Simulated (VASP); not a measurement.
Write the native input for VASP 6.6.1 that does the following.

```yaml
Task: single point
Functional: r2SCAN
Potentials_or_basis: VASP PAW PBE potentials, release 64 (Bi_d)
Cutoff: 440 eV
k_mesh: 12 × 12 × 1
Occupations: gaussian, width 0.01 eV
Spin: no spin polarisation
Dipole_correction: yes
Further_INCAR_settings: ALGO = Normal; EDIFF = 1e-06; NBANDS = 22
```

Slab: Bi, a slab with vacuum.

```
CELL_PARAMETERS angstrom
4.31490 0.00000 0.00000
-2.15745 3.73681 0.00000
0.00000 0.00000 27.05307
ATOMIC_POSITIONS crystal
Bi 0.33333 0.66667 0.31274
Bi 0.66667 0.33333 0.37577
```

One way to write it, as run:

POSCAR

```
Bi
1.0
    4.3148964073      0.0000000000      0.0000000000
   -2.1574482036      3.7368099034      0.0000000000
    0.0000000000      0.0000000000     27.0530695984
Bi
2
Direct
    0.3333333333      0.6666666667      0.3127438431
    0.6666666667      0.3333333333      0.3757745053
```

INCAR.step1

```
SYSTEM = Bi
ALGO = Normal
DIPOL = 0.5 0.5 0.344
EDIFF = 1E-5
ENCUT = 440
GGA = PE
GGA_COMPAT = .False.
IDIPOL = 3
ISMEAR = 0
LASPH = .True.
LCHARG = .False.
LDIPOL = .True.
LREAL = .False.
LWAVE = .True.
NBANDS = 22
NELM = 120
NELMDL = -8
PREC = Accurate
SIGMA = 0.01
```

INCAR.step2

```
SYSTEM = Bi
ALGO = Normal
DIPOL = 0.5 0.5 0.344
EDIFF = 1E-6
ENCUT = 440
GGA_COMPAT = .False.
IDIPOL = 3
ISIF = 2
ISMEAR = 0
ISTART = 1
LASPH = .True.
LCHARG = .False.
LDIPOL = .True.
LMIXTAU = .True.
LREAL = .False.
LWAVE = .False.
METAGGA = R2SCAN
NBANDS = 22
NELM = 120
PREC = Accurate
SIGMA = 0.01
```

KPOINTS

```
k-points
0
Gamma
  12 12 1
  0 0 0
```

Potentials or basis: VASP PAW PBE potentials, release 64 (Bi_d).

Launch:

```bash
$ cat potpaw_PBE.64/Bi_d/POTCAR > POTCAR
$ cp INCAR.step1 INCAR
$ mpirun -np 1 vasp_std > vasp.out
$ cp INCAR.step2 INCAR
$ mpirun -np 1 vasp_std > vasp.out
```

Results of the run:

```yaml
Largest_force: 0.033 eV/Å
Band_gap_on_the_k_mesh: 0.86 eV, direct
```

Caveat: the PAW data sets were made with another functional, which shifts forces and pressure a little; spin-orbit coupling is left out, which moves the levels of the heavy elements.

Run time: 9.4 min on 1 thread of Intel(R) Xeon(R) 6975P-C (Granite Rapids), with other jobs on the host, peak memory 0.5 GiB.
